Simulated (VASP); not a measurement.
# AlSi2N (P-3m1) in VASP: single point with PBE

Aim: the single point of AlSi2N with PBE.

All numbers are computed with VASP 6.6.1; they aren't measurements. Logs are shortened: lines on timing, memory, paths and dates and some standing lists are left out, and cuts for length are marked.

## 1. The cell of the first run

Symmetry: P-3m1, No. 164, trigonal system. Conventional cell: a = 5.682 Å, b = 5.682 Å, c = 4.779 Å, α = 90.00°, β = 90.00°, γ = 120.00°. Al (site symmetry 3m) has 1 N at 1.83 Å within 2.4 Å. Si (site symmetry -3m) has 6 Si at 2.84 Å and 6 N at 3.44 Å and 6 Al at 3.80 Å within 3.8 Å. Si (site symmetry 2/m) has 2 N at 1.94 Å and 2 Al at 2.52 Å within 2.6 Å. Within 2.4 Å of N (site symmetry 3m) lie 1 Al at 1.83 Å and 3 Si at 1.94 Å.

The cell was generated, and may not be a known phase.

## 2. Single point, PBE

INCAR

```
SYSTEM = AlSi2N
PREC = Accurate
ENCUT = 600
EDIFF = 1E-6
ISMEAR = 0
SIGMA = 0.2
LREAL = .FALSE.
LASPH = .TRUE.
NELM = 120
ALGO = Normal
ISIF = 2
LWAVE = .FALSE.
LCHARG = .FALSE.
GGA = PE
NBANDS = 26
GGA_COMPAT = .FALSE.
```

KPOINTS

```
Automatic mesh
0
G
  4 4 4
  0 0 0
```

POSCAR

```
AlSi2N
1.0
    5.6823551854      0.0000000000      0.0000000000
   -2.8411775927      4.9210639439      0.0000000000
    0.0000000000      0.0000000000      4.7785515366
Al Si N
2 4 2
Direct
    0.0000000000      0.0000000000      0.7856866702
    0.3333333333      0.6666666667      0.5871379461
    0.6666666667      0.3333333333      0.1864178798
    0.1666699836      0.8333300164      0.1864092043
    0.1666699836      0.3333399673      0.1864092043
    0.6666600327      0.8333300164      0.1864092043
    0.3333333333      0.6666666667      0.9702577737
    0.0000000000      0.0000000000      0.4025688174
```

Potentials or basis: VASP PAW PBE potentials, release 64 (Al, Si, N).

Launch:

```console
> cat potpaw_PBE.64/Al/POTCAR potpaw_PBE.64/Si/POTCAR potpaw_PBE.64/N/POTCAR > POTCAR
> mpirun -np 1 vasp_std > vasp.out
```

OUTCAR:

```text
SYSTEM = AlSi2N
   PREC = Accurate
   ENCUT = 600
   EDIFF = 1E-6
   ISMEAR = 0
   LREAL = .FALSE.
   LASPH = .TRUE.
   NELM = 120
   ISIF = 2
   GGA = PE

 ion  position               nearest neighbor table
   1  0.000  0.000  0.786-   8 1.83   4 2.52   6 2.52   5 2.52
   2  0.333  0.667  0.587-   7 1.83   4 2.52   6 2.52   5 2.52
   3  0.667  0.333  0.186-   5 2.84   6 2.84   4 2.84   4 2.84   5 2.84   6 2.84
   4  0.167  0.833  0.186-   7 1.94   8 1.94   2 2.52   1 2.52   6 2.84   5 2.84   3 2.84   3 2.84
                             6 2.84   5 2.84
   5  0.167  0.333  0.186-   7 1.94   8 1.94   2 2.52   1 2.52   4 2.84   6 2.84   3 2.84   3 2.84
                             4 2.84   6 2.84
   6  0.667  0.833  0.186-   7 1.94   8 1.94   2 2.52   1 2.52   4 2.84   5 2.84   3 2.84   3 2.84
                             4 2.84   5 2.84
   7  0.333  0.667  0.970-   2 1.83   4 1.94   6 1.94   5 1.94
   8  0.000  0.000  0.403-   1 1.83   4 1.94   6 1.94   5 1.94

  LATTYP: Found a hexagonal cell.
 ALAT       =     5.6823551854
 C/A-ratio  =     0.8409455905

  Lattice vectors:

 A1 = (   5.6823551854,   0.0000000000,   0.0000000000)
 A2 = (  -2.8411775927,   4.9210639439,   0.0000000000)
 A3 = (   0.0000000000,   0.0000000000,   4.7785515366)

Analysis of symmetry for initial positions (statically):
=====================================================================
 Subroutine PRICEL returns:
 Original cell was already a primitive cell.

 Routine SETGRP: Setting up the symmetry group for a
 hexagonal supercell.

 Subroutine GETGRP returns: Found  6 space group operations
 (whereof  6 operations were pure point group operations)
 out of a pool of 24 trial point group operations.

The static configuration has the point symmetry C_3v.

Analysis of symmetry for dynamics (positions and initial velocities):
=====================================================================
 Subroutine PRICEL returns:
 Original cell was already a primitive cell.

 Routine SETGRP: Setting up the symmetry group for a
 hexagonal supercell.

 Subroutine GETGRP returns: Found  6 space group operations
 (whereof  6 operations were pure point group operations)
 out of a pool of 24 trial point group operations.

The dynamic configuration has the point symmetry C_3v.

 Subroutine INISYM returns: Found  6 space group operations
 (whereof  6 operations are pure point group operations),
 and found     1 'primitive' translations

[... 98 lines left out ...]
   IBRION =     -1    ionic relax: 0-MD 1-quasi-New 2-CG
   NFREE  =      0    steps in history (QN), initial steepest desc. (CG)
   ISIF   =      2    stress and relaxation
   ISYM   =      2    0-nonsym 1-usesym 2-fastsym
   POTIM  = 0.5000    time-step for ionic-motion
   TEBEG  =    0.0;   TEEND  =   0.0 temperature during run
   PSTRESS=    0.0 pullay stress
   NELECT =      32.0000    total number of electrons
   NUPDOWN=      -1.0000    fix difference up-down
   EMIN   =  10.00;   EMAX   =-10.00  energy-range for DOS
   EFERMI =   0.00;   METHOD = LEGACY
   ISMEAR =     0;   SIGMA  =   0.20  broadening in eV -4-tet -1-fermi 0-gaus
   EFERMI_NEDOS =   21; number of points for ismear=-14 and -15
   IALGO  =     38    algorithm
   IMIX   =      4    mixing-type and parameters
     AMIX     =   0.40;   BMIX     =  1.00
     AMIX_MAG =   1.60;   BMIX_MAG =  1.00
  volume/ion in A,a.u.               =      16.70       112.72
  Fermi-wavevector in a.u.,A,eV,Ry     =   1.016632  1.921155 14.062163  1.033540
  Thomas-Fermi vector in A             =   2.149986
   LORBIT       =      0    0 simple, 1 ext, 2 COOP (PROOUT), +10 PAW based schemes
   GGA     = PE    functional components
   LHFCALC =     F    Hartree Fock is set to
   AEXX    =    0.0000 exact exchange contribution
   IVDW    =     0    specifies the selected vdW correction
   LEPSILON=     F    determine dielectric tensor
   LRPA    =     F    only Hartree local field effects (RPA)
 non-spin polarized calculation
 Gauss-broadening in eV      SIGMA  =   0.20
  energy-cutoff  :      600.00
  volume of cell :      133.62
 maximum number of plane-waves:      4483
 NGX is ok and might be reduce to    48

 number of electron      31.9999997 magnetization

 Free energy of the ion-electron system (eV)
  ---------------------------------------------------
  ext. energy  EPLUGINS =         0.00000000
  ---------------------------------------------------
  free energy    TOTEN  =       -42.19265754 eV

  energy without entropy =      -42.08203216  energy(sigma->0) =      -42.13734485

 E-fermi :   6.1720     XC(G=0):  -9.6086

 val. band max:        6.1700991754   @ k =   0.2500   0.2500   0.0000
 cond. band min:       6.1756193259   @ k =   0.0000   0.0000   0.2500
 fundamental gap:      0.0055201505
 Fermi energy:         6.1719718223

 k-point     1 :       0.0000    0.0000    0.0000
  band No.  band energies     occupation
      1     -10.8170      2.00000
      2      -9.8974      2.00000
      3      -2.9728      2.00000
      4      -2.1530      2.00000
      5      -2.1530      2.00000
      6      -0.9889      2.00000
[... 366 lines left out ...]
     25      11.1648      0.00000
     26      12.4462      0.00000

------------------------ aborting loop because EDIFF is reached ----------------------------------------

  FORCE on cell =-STRESS in cart. coord.  units (eV):
  Direction    XX          YY          ZZ          XY          YZ          ZX
  --------------------------------------------------------------------------------------
  -------------------------------------------------------------------------------------
  Total       -0.0557313     -0.0557313     -0.2026933      0.0000000      0.0000000      0.0000000
  in kB       -0.6682306     -0.6682306     -2.4303362      0.0000000      0.0000000      0.0000000
  external PRESSURE =      -1.2555991 kB  Pullay stress =       0.0000000 kB

 VOLUME and BASIS-vectors are now :
 -----------------------------------------------------------------------------
  energy-cutoff  :      600.00
  volume of cell :      133.62
      direct lattice vectors                 reciprocal lattice vectors
     5.682355185  0.000000000  0.000000000     0.175983367  0.101604045  0.000000000
    -2.841177593  4.921063944  0.000000000     0.000000000  0.203208089  0.000000000
     0.000000000  0.000000000  4.778551537     0.000000000  0.000000000  0.209268435

 POSITION                                       TOTAL-FORCE (eV/Angst)
 -----------------------------------------------------------------------------------
      0.00000      0.00000      3.75444         0.000000      0.000000      0.022532
     -0.00000      3.28071      2.80567         0.000000      0.000000     -0.022281
      2.84118      1.64035      0.89081         0.000000      0.000000     -0.000070
     -1.42056      4.10087      0.89077        -0.000560      0.000323      0.000134
     -0.00000      1.64039      0.89077         0.000000     -0.000647      0.000134
      1.42056      4.10087      0.89077         0.000560      0.000323      0.000134
     -0.00000      3.28071      4.63643         0.000000      0.000000     -0.004592
      0.00000      0.00000      1.92370         0.000000      0.000000      0.004008
 -----------------------------------------------------------------------------------
    total drift:                                0.000000     -0.000000      0.000024

  FREE ENERGIE OF THE ION-ELECTRON SYSTEM (eV)
  ---------------------------------------------------
  free  energy   TOTEN  =       -42.1926575407 eV

  energy  without entropy=      -42.0820321637  energy(sigma->0) =      -42.13734485
```

OSZICAR:

```text
N       E                     dE             d eps       ncg     rms          rms(c)
DAV:   1     0.110245944766E+03    0.11025E+03   -0.14095E+04   676   0.116E+03
DAV:   2    -0.335460069762E+02   -0.14379E+03   -0.13001E+03   832   0.197E+02
DAV:   3    -0.478957508629E+02   -0.14350E+02   -0.14007E+02   918   0.616E+01
DAV:   4    -0.482038652188E+02   -0.30811E+00   -0.30766E+00   816   0.994E+00
DAV:   5    -0.482104845811E+02   -0.66194E-02   -0.66177E-02   900   0.145E+00    0.145E+01
DAV:   6    -0.424856429525E+02    0.57248E+01   -0.25899E+01   882   0.329E+01    0.794E+00
DAV:   7    -0.422622472157E+02    0.22340E+00   -0.39139E+00   720   0.123E+01    0.376E+00
DAV:   8    -0.422126756912E+02    0.49572E-01   -0.52483E-01   774   0.361E+00    0.142E+00
DAV:   9    -0.421932363970E+02    0.19439E-01   -0.40491E-02   844   0.125E+00    0.479E-01
DAV:  10    -0.421931085543E+02    0.12784E-03   -0.12920E-02   802   0.771E-01    0.231E-01
DAV:  11    -0.421926616747E+02    0.44688E-03   -0.23687E-03   816   0.349E-01    0.128E-01
DAV:  12    -0.421926551518E+02    0.65229E-05   -0.50686E-04   744   0.150E-01    0.363E-02
DAV:  13    -0.421926547681E+02    0.38369E-06   -0.14066E-04   846   0.633E-02    0.179E-02
DAV:  14    -0.421926581873E+02   -0.34192E-05   -0.11521E-05   760   0.221E-02    0.769E-03
DAV:  15    -0.421926575407E+02    0.64661E-06   -0.15507E-06   544   0.934E-03
   1 F= -.42192658E+02 E0= -.42137345E+02  d E =-.110625E+00
```

Run time: 57 s. Hardware: 1 thread of Intel Xeon (Emerald Rapids), shared host; peak memory 0.3 GiB.

What came out:

```
Free energy            : -42.1927 eV
Pressure               : -0.1 GPa
Largest force          : 0.023 eV/Å
Band gap on the k mesh : zero (bands 16 and 17 overlap by 1.03 eV)
```

Forces on the atoms (eV/Å):
```
Al   0.000  0.000  0.023
Al   0.000  0.000 -0.022
Si   0.000  0.000  0.000
Si  -0.001  0.000  0.000
Si   0.000 -0.001  0.000
Si   0.001  0.000  0.000
N    0.000  0.000 -0.005
N    0.000  0.000  0.004
```

Stress tensor (GPa, compression positive):
```
-0.07  0.00  0.00
 0.00 -0.07  0.00
 0.00  0.00 -0.24
```

Levels at points of the mesh, in eV from the Fermi level:
| k point | band 12 | band 13 | band 14 | band 15 | band 16 | band 17 | band 18 | band 19 | band 20 | band 21 |
| --- | --- | --- | --- | --- | --- | --- | --- | --- | --- | --- |
| (0.00, 0.00, 0.00) | -3.23 | -3.23 | -0.35 | -0.35 | 0.82 | 1.22 | 1.22 | 1.84 | 1.84 | 2.03 |
| (0.50, 0.00, 0.00) | -2.56 | -2.10 | -1.15 | -1.01 | 0.02 | 0.19 | 0.93 | 1.43 | 1.44 | 1.58 |
| (0.00, 0.00, 0.50) | -3.12 | -2.22 | -1.33 | -1.33 | -0.20 | 0.50 | 0.50 | 1.81 | 2.57 | 3.47 |
| (0.50, 0.00, 0.50) | -2.19 | -2.07 | -2.03 | -1.69 | -0.62 | -0.20 | 1.28 | 1.40 | 2.52 | 2.59 |
